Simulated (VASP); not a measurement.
# NbB2 (P6/mmm) in VASP: further runs

The runs below take NbB2 through single point, with LDA.

Everything below comes from runs of VASP 6.6.1. Logs are shortened: lines on timing, memory, paths and dates and some standing lists are left out, and cuts for length are marked.

### Step 1. The cell of the first run

Symmetry: P6/mmm, No. 191, hexagonal system. Conventional cell: a = 3.086 Å, b = 3.086 Å, c = 3.306 Å, α = 90.00°, β = 90.00°, γ = 120.00°. Within 3.4 Å of Nb (site symmetry 6/mmm) lie 12 B at 2.43 Å and 8 Nb at 3.09 to 3.31 Å. B (site symmetry -6m2) has 3 B at 1.78 Å and 6 Nb at 2.43 Å within 2.5 Å.

### Step 2. Single point, LDA

Contents of INCAR:

```
SYSTEM = NbB2
ALGO = Normal
EDIFF = 1E-6
ENCUT = 500
GGA_COMPAT = .False.
ISIF = 2
ISMEAR = 1
LASPH = .True.
LCHARG = .False.
LREAL = .False.
LWAVE = .False.
NBANDS = 16
NELM = 120
PREC = Accurate
SIGMA = 0.1
```

Contents of KPOINTS:

```
k-points
0
Gamma
  10 10 8
  0 0 0
```

Contents of POSCAR:

```
NbB2
1.0
    3.0860000000      0.0000000000      0.0000000000
   -1.5430000000      2.6725544000      0.0000000000
    0.0000000000      0.0000000000      3.3060000000
Nb B
1 2
Direct
    0.0000000000      0.0000000000      0.0000000000
    0.3333333333      0.6666666667      0.5000000000
    0.6666666667      0.3333333333      0.5000000000
```

Potentials or basis: VASP PAW LDA potentials, release 64 (Nb_sv, B).

Launch:

```sh
cat potpaw_LDA.64/Nb_sv/POTCAR potpaw_LDA.64/B/POTCAR > POTCAR
mpirun -np 1 vasp_std > vasp.out
```

OUTCAR:

```text
SYSTEM = NbB2
   EDIFF = 1E-6
   ENCUT = 500
   ISIF = 2
   ISMEAR = 1
   LASPH = .True.
   LREAL = .False.
   NELM = 120
   PREC = Accurate

 ion  position               nearest neighbor table
   1  0.000  0.000  0.000-   2 2.43   3 2.43   2 2.43   3 2.43   3 2.43   3 2.43   2 2.43   2 2.43
                             3 2.43   3 2.43   2 2.43   2 2.43
   2  0.333  0.667  0.500-   3 1.78   3 1.78   3 1.78   1 2.43   1 2.43   1 2.43   1 2.43   1 2.43
                             1 2.43
   3  0.667  0.333  0.500-   2 1.78   2 1.78   2 1.78   1 2.43   1 2.43   1 2.43   1 2.43   1 2.43
                             1 2.43

  LATTYP: Found a hexagonal cell.
 ALAT       =     3.0860000000
 C/A-ratio  =     1.0712896954

  Lattice vectors:

 A1 = (   3.0860000000,   0.0000000000,   0.0000000000)
 A2 = (  -1.5430000000,   2.6725544000,   0.0000000000)
 A3 = (   0.0000000000,   0.0000000000,   3.3060000000)

Analysis of symmetry for initial positions (statically):
=====================================================================
 Subroutine PRICEL returns:
 Original cell was already a primitive cell.

 Routine SETGRP: Setting up the symmetry group for a
 hexagonal supercell.

 Subroutine GETGRP returns: Found 24 space group operations
 (whereof 24 operations were pure point group operations)
 out of a pool of 24 trial point group operations.

The static configuration has the point symmetry D_6h.

Analysis of symmetry for dynamics (positions and initial velocities):
=====================================================================
 Subroutine PRICEL returns:
 Original cell was already a primitive cell.

 Routine SETGRP: Setting up the symmetry group for a
 hexagonal supercell.

 Subroutine GETGRP returns: Found 24 space group operations
 (whereof 24 operations were pure point group operations)
 out of a pool of 24 trial point group operations.

The dynamic configuration has the point symmetry D_6h.

 Subroutine INISYM returns: Found 24 space group operations
 (whereof 24 operations are pure point group operations),
 and found     1 'primitive' translations

----------------------------------------------------------------------------------------

                                     Primitive cell

  volume of cell :      27.2662

  direct lattice vectors                    reciprocal lattice vectors
     3.086000000  0.000000000  0.000000000     0.324044070  0.187086931  0.000000000
    -1.543000000  2.672554400  0.000000000     0.000000000  0.374173862  0.000000000
     0.000000000  0.000000000  3.306000000     0.000000000  0.000000000  0.302480339

  length of vectors
     3.086000000  3.086000003  3.306000000     0.374173862  0.374173862  0.302480339

  position of ions in fractional coordinates (direct lattice)
     0.000000000  0.000000000  0.000000000
     0.333333333  0.666666667  0.500000000
     0.666666667  0.333333333  0.500000000

  ion indices of the primitive-cell ions
   primitive index   ion index
                 1           1
                 2           2
                 3           3

----------------------------------------------------------------------------------------

 KPOINTS: k-points

Automatic generation of k-mesh.
 Grid dimensions read from file:
 generate k-points for:   10   10    8

 Generating k-lattice:

  Cartesian coordinates                     Fractional coordinates (reciprocal lattice)
     0.032404407  0.018708693  0.000000000     0.100000000 -0.000000000  0.000000000
     0.000000000  0.037417386  0.000000000     0.000000000  0.100000000  0.000000000
     0.000000000  0.000000000  0.037810042     0.000000000  0.000000000  0.125000000

  Length of vectors
     0.037417386  0.037417386  0.037810042

  Shift w.r.t. Gamma in fractional coordinates (k-lattice)
     0.000000000  0.000000000  0.000000000

 Subroutine IBZKPT returns following result:
 ===========================================

 Found     70 irreducible k-points:

 Following reciprocal coordinates:
            Coordinates               Weight
  0.000000  0.000000  0.000000      1.000000
  0.100000  0.000000  0.000000      6.000000
  0.200000  0.000000  0.000000      6.000000
  0.300000  0.000000  0.000000      6.000000
  0.400000 -0.000000  0.000000      6.000000
  0.500000  0.000000  0.000000      3.000000
[... 16 lines left out ...]
  0.300000  0.100000  0.125000     24.000000
  0.400000  0.100000  0.125000     24.000000
 [... further k-points ...]
   k-points           NKPTS =     70   k-points in BZ     NKDIM =     70   number of bands    NBANDS=     16
   number of dos      NEDOS =    301   number of ions     NIONS =      3
   total plane-waves  NPLWV =  13824
   dimension x,y,z NGX =    24 NGY =   24 NGZ =   24
   dimension x,y,z NGXF=    48 NGYF=   48 NGZF=   48
   ions per type =               1   2
   NGX,Y,Z   is equivalent  to a cutoff of  12.93, 12.93, 12.07 a.u.
   NGXF,Y,Z  is equivalent  to a cutoff of  25.86, 25.86, 24.14 a.u.
 SYSTEM =  NbB2
   PREC   = accura    normal or accurate (medium, high low for compatibility)
   ISTART =      0    job   : 0-new  1-cont  2-samecut
   ICHARG =      2    charge: 1-file 2-atom 10-const
   ISPIN  =      1    spin polarized calculation?
   LNONCOLLINEAR =      F non collinear calculations
   LSORBIT =      F    spin-orbit coupling
   LASPH  =      T    aspherical Exc in radial PAW
   ENCUT  =  500.0 eV  36.75 Ry    6.06 a.u.   5.63  5.63  6.03*2*pi/ulx,y,z
   NELM   =    120;   NELMIN=  2; NELMDL= -5     # of ELM steps
   EDIFF  = 0.1E-05   stopping-criterion for ELM
   LREAL  =      F    real-space projection
   EDIFFG = 0.1E-04   stopping-criterion for IOM
   NSW    =      0    number of steps for IOM
   IBRION =     -1    ionic relax: 0-MD 1-quasi-New 2-CG
   NFREE  =      0    steps in history (QN), initial steepest desc. (CG)
   ISIF   =      2    stress and relaxation
   ISYM   =      2    0-nonsym 1-usesym 2-fastsym
   POTIM  = 0.5000    time-step for ionic-motion
   TEBEG  =    0.0;   TEEND  =   0.0 temperature during run
   PSTRESS=    0.0 pullay stress
   NELECT =      19.0000    total number of electrons
   NUPDOWN=      -1.0000    fix difference up-down
   EMIN   =  10.00;   EMAX   =-10.00  energy-range for DOS
   EFERMI =   0.00;   METHOD = LEGACY
   ISMEAR =     1;   SIGMA  =   0.10  broadening in eV -4-tet -1-fermi 0-gaus
   EFERMI_NEDOS =   21; number of points for ismear=-14 and -15
   IALGO  =     38    algorithm
   IMIX   =      4    mixing-type and parameters
     AMIX     =   0.40;   BMIX     =  1.00
     AMIX_MAG =   1.60;   BMIX_MAG =  1.00
  volume/ion in A,a.u.               =       9.09        61.33
  Fermi-wavevector in a.u.,A,eV,Ry     =   1.451390  2.742730 28.661138  2.106534
  Thomas-Fermi vector in A             =   2.568893
   LORBIT       =      0    0 simple, 1 ext, 2 COOP (PROOUT), +10 PAW based schemes
   GGA     = CA    functional components
   LHFCALC =     F    Hartree Fock is set to
   AEXX    =    0.0000 exact exchange contribution
   IVDW    =     0    specifies the selected vdW correction
   LEPSILON=     F    determine dielectric tensor
   LRPA    =     F    only Hartree local field effects (RPA)
 non-spin polarized calculation
 Methfessel and Paxton  Order N= 1 SIGMA  =   0.10
  energy-cutoff  :      500.00
  volume of cell :       27.27
 maximum number of plane-waves:       721
 NGX is ok and might be reduce to    24

 number of electron      19.0000000 magnetization

 Free energy of the ion-electron system (eV)
  ---------------------------------------------------
  ext. energy  EPLUGINS =         0.00000000
  ---------------------------------------------------
  free energy    TOTEN  =       -28.54406831 eV

  energy without entropy =      -28.54209132  energy(sigma->0) =      -28.54340931

 E-fermi :  12.6326     XC(G=0): -13.2881

 val. band max:       12.6207966476   @ k =   0.2000   0.0000   0.2500
 cond. band min:      12.6360998498   @ k =   0.2000   0.1000   0.3750
 fundamental gap:      0.0153032022
 Fermi energy:        12.6326015465

 k-point     1 :       0.0000    0.0000    0.0000
  band No.  band energies     occupation
      1     -42.7590      2.00000
      2     -19.1216      2.00000
      3     -18.6382      2.00000
      4     -18.6382      2.00000
      5      -1.5276      2.00000
      6       8.3440      2.00000
[... 8 lines left out ...]
     15      17.0317      0.00000
     16      17.2608      0.00000

 k-point     2 :       0.1000    0.0000    0.0000
  band No.  band energies     occupation
      1     -42.7498      2.00000
      2     -19.1086      2.00000
      3     -18.7176      2.00000
      4     -18.6560      2.00000
      5      -1.3216      2.00000
      6       7.8499      2.00000
[... 8 lines left out ...]
     15      18.0114      0.00000
     16      18.3222      0.00000

 k-point     3 :       0.2000    0.0000    0.0000
  band No.  band energies     occupation
      1     -42.7258      2.00000
      2     -19.0743      2.00000
      3     -18.9211      2.00000
      4     -18.7023      2.00000
      5      -0.7354      2.00000
      6       6.7145      2.00000
[... 8 lines left out ...]
     15      18.8578      0.00000
     16      19.8954      0.00000

 k-point     4 :       0.3000    0.0000    0.0000
  band No.  band energies     occupation
      1     -42.6959      2.00000
      2     -19.1644      2.00000
      3     -19.0317      2.00000
      4     -18.7589      2.00000
      5       0.1543      2.00000
      6       5.3763      2.00000
[... 8 lines left out ...]
     15      19.4078      0.00000
     16      22.2649      0.00000
[... 324 lines left out ...]
 k-point    22 :       0.2000    0.1000    0.1250
  band No.  band energies     occupation
      1     -42.7028      2.00000
      2     -19.1015      2.00000
      3     -19.0531      2.00000
      4     -18.7542      2.00000
      5      -0.0051      2.00000
      6       6.0014      2.00000
[... 8 lines left out ...]
     15      19.6349      0.00000
     16      20.8884      0.00000

 k-point    23 :       0.3000    0.1000    0.1250
  band No.  band energies     occupation
      1     -42.6757      2.00000
      2     -19.2563      2.00000
      3     -19.0584      2.00000
      4     -18.8193      2.00000
      5       0.9390      2.00000
      6       4.6498      2.00000
[... 8 lines left out ...]
     15      20.0228      0.00000
     16      22.4931      0.00000

 k-point    24 :       0.4000    0.1000    0.1250
  band No.  band energies     occupation
      1     -42.6589      2.00000
      2     -19.3774      2.00000
      3     -19.0333      2.00000
      4     -18.8592      2.00000
      5       2.0583      2.00000
      6       3.3218      2.00000
[... 8 lines left out ...]
     15      20.7464      0.00000
     16      22.0002      0.00000

 [... further k-points ...]

------------------------ aborting loop because EDIFF is reached ----------------------------------------

  FORCE on cell =-STRESS in cart. coord.  units (eV):
  Direction    XX          YY          ZZ          XY          YZ          ZX
  --------------------------------------------------------------------------------------
  -------------------------------------------------------------------------------------
  Total       -0.7740019     -0.7740019     -1.0107686      0.0000000     -0.0000000      0.0000000
  in kB      -45.4807173    -45.4807174    -59.3932404      0.0000000     -0.0000000      0.0000000
  external PRESSURE =     -50.1182250 kB  Pullay stress =       0.0000000 kB

 VOLUME and BASIS-vectors are now :
 -----------------------------------------------------------------------------
  energy-cutoff  :      500.00
  volume of cell :       27.27
      direct lattice vectors                 reciprocal lattice vectors
     3.086000000  0.000000000  0.000000000     0.324044070  0.187086931  0.000000000
    -1.543000000  2.672554400  0.000000000     0.000000000  0.374173862  0.000000000
     0.000000000  0.000000000  3.306000000     0.000000000  0.000000000  0.302480339

 POSITION                                       TOTAL-FORCE (eV/Angst)
 -----------------------------------------------------------------------------------
      0.00000      0.00000      0.00000         0.000000     -0.000000      0.000000
     -0.00000      1.78170      1.65300        -0.000000      0.000000     -0.000000
      1.54300      0.89085      1.65300         0.000000      0.000000      0.000000
 -----------------------------------------------------------------------------------
    total drift:                               -0.000000      0.000000      0.000000

  FREE ENERGIE OF THE ION-ELECTRON SYSTEM (eV)
  ---------------------------------------------------
  free  energy   TOTEN  =       -28.5440683057 eV

  energy  without entropy=      -28.5420913210  energy(sigma->0) =      -28.54340931
```

Wall time 16 s (1 thread of Intel Xeon (Emerald Rapids), shared host); peak memory 0.15 GiB.

Results:

| Item | Value |
| --- | --- |
| Free energy | -28.5441 eV |
| Pressure | -5.0 GPa |
| Band gap on the k mesh | zero (an odd number of electrons rules out a gap without spin polarisation) |

Stress tensor (GPa, compression positive):
```
-4.55  0.00  0.00
 0.00 -4.55  0.00
 0.00  0.00 -5.94
```

Caveat: the cell stands under tension; an odd number of electrons without spin polarisation forces a metal; a magnetic or distorted state may lie lower.

### Step 3. Single point, LDA, non-collinear spin, zero start, spin-orbit coupling

Contents of INCAR:

```
  PREC = Accurate
  ENCUT = 500
  EDIFF = 1E-6
  ISMEAR = 1
  SIGMA = 0.1
  LREAL = False
  LASPH = True
  NELM = 200
  ALGO = Normal
  ISIF = 2
  LWAVE = False
  LCHARG = True
  MAGMOM = 0 0 0 0 0 0 0 0 0
  LORBIT = 11
  LSORBIT = True
  GGA_COMPAT = False
  LORBMOM = True
  LMAXMIX = 4
  GGA = CA
  LVHAR = True
  NBANDS = 32
```

Contents of KPOINTS:

```
Automatic mesh
0
Gamma
  10 10 8
```

POSCAR is that of step 2.

Potentials or basis: VASP PAW LDA potentials, release 64 (Nb_sv, B).

Launch:

```sh
cat potpaw_LDA.64/Nb_sv/POTCAR potpaw_LDA.64/B/POTCAR > POTCAR
mpirun -np 1 vasp_ncl > vasp.out
```

It took 86 s on 1 thread of Intel Xeon (Emerald Rapids), shared host; peak memory 0.23 GiB.

Results (log left out):

```
Free energy                                           : -28.6319 eV
Pressure                                              : -5.0 GPa
Net moment                                            : 0.00 μB per cell
Valence electrons inside the program's atomic spheres : Nb 10.81; B 1.99
```

Stress tensor (GPa, compression positive):
```
-4.55  0.00  0.00
 0.00 -4.55  0.00
 0.00  0.00 -5.90
```

Moments on the atoms (μB; x, y, z):
```
Nb  0.00 0.00 0.00
B   0.00 0.00 0.00
B   0.00 0.00 0.00
```

Caveat: the cell stands under tension.
